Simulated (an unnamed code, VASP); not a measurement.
## SrNi3: VASP beside the unnamed code

INCAR

```
SYSTEM = SrNi3
PREC = Accurate
ENCUT = 520
EDIFF = 1E-6
ISMEAR = 0
SIGMA = 0.05
LREAL = .False.
LASPH = .True.
NELM = 150
ALGO = Fast
ISIF = 2
LWAVE = .False.
LCHARG = .True.
ISPIN = 2
MAGMOM = 0 0.44 0.44 0.44
LORBIT = 11
LMAXMIX = 4
GGA = PE
LELF = .True.
LVHAR = .True.
NBANDS = 32
```

The input KPOINTS:

```
Automatic mesh
0
Gamma
  8 8 8
  0 0 0
```

The input POSCAR:

```
SrNi3
1.0
    3.9678359601      0.0000000000      0.0000000000
    0.0000000000      3.9678359601      0.0000000000
    0.0000000000      0.0000000000      3.9678359601
Sr Ni
1 3
Direct
    0.0000000000      0.0000000000      0.0000000000
    0.0000000000      0.5000000000      0.5000000000
    0.5000000000      0.5000000000      0.0000000000
    0.5000000000      0.0000000000      0.5000000000
```

Input for the unnamed code:

```yaml
crystal:
  lattice:
    - [3.9678359601, 0.0, 0.0]
    - [0.0, 3.9678359601, 0.0]
    - [0.0, 0.0, 3.9678359601]
  atoms:
    - { symbol: Sr, position: [0.0, 0.0, 0.0] }
    - { symbol: Ni, position: [0.0, 0.5, 0.5], spin: 0.44 }
    - { symbol: Ni, position: [0.5, 0.5, 0.0], spin: 0.44 }
    - { symbol: Ni, position: [0.5, 0.0, 0.5], spin: 0.44 }
basis:
  ecutwfc: 420
  ecutrho_ratio: 4
kpoints:
  mp_grid: { grid: [8, 8, 8] }
hamiltonian:
  xc: pbe
scf:
  occupations: { method: gaussian, width: 0.05 }
output:
  forces: true
  stress: true
  eigenvalues: true
  populations: true
magnetization:
  spin_polarized: true
```

Alike in both runs: task single point; functional PBE; k mesh 8 × 8 × 8; occupations gaussian, width 0.05 eV; collinear spin.

```csv
,VASP,unnamed code
version,VASP 6.6.1,unnamed code
potentials or method,"VASP PAW PBE potentials, release 64 (Sr_sv, Ni)","scalar-relativistic, plane waves, PAW"
plane-wave cutoff (eV),520,420
valence electrons in the cell,40,64
```

|  | VASP | unnamed code | unnamed code less VASP |
| --- | --- | --- | --- |
| gap on the k mesh at the Fermi level (eV) | none | none | - |
| pressure (GPa) | 2.3 | 1.6 | -0.65 |
| net moment per atom (μB) | 0.27 | 0.27 | 0.000 |
| size of the moment on the site where the two differ most (μB) | 0.39 | 0.40 | +0.009 |

Site moments also hang on the region over which each program counts them. A gap of «none» marks a metal or a gap that the smearing closes. VASP's potentials hold 40 valence electrons a cell and the unnamed code's 64, so a difference there can come from the potentials and not from the codes.

Time and hardware:

- unnamed code: 7.9 s of wall time on 2 threads of an Arm Neoverse V2, started by `dft run input.yaml --threads 2 --pin off --max-ram 2662MiB --backend cpu --events-out ev --progress --plain --runs-dir out`.

Each run was timed once on a host shared with other jobs, which can slow it. A time includes anything else that the run computed. The unnamed code was a development build. These times show the scale of the cost.
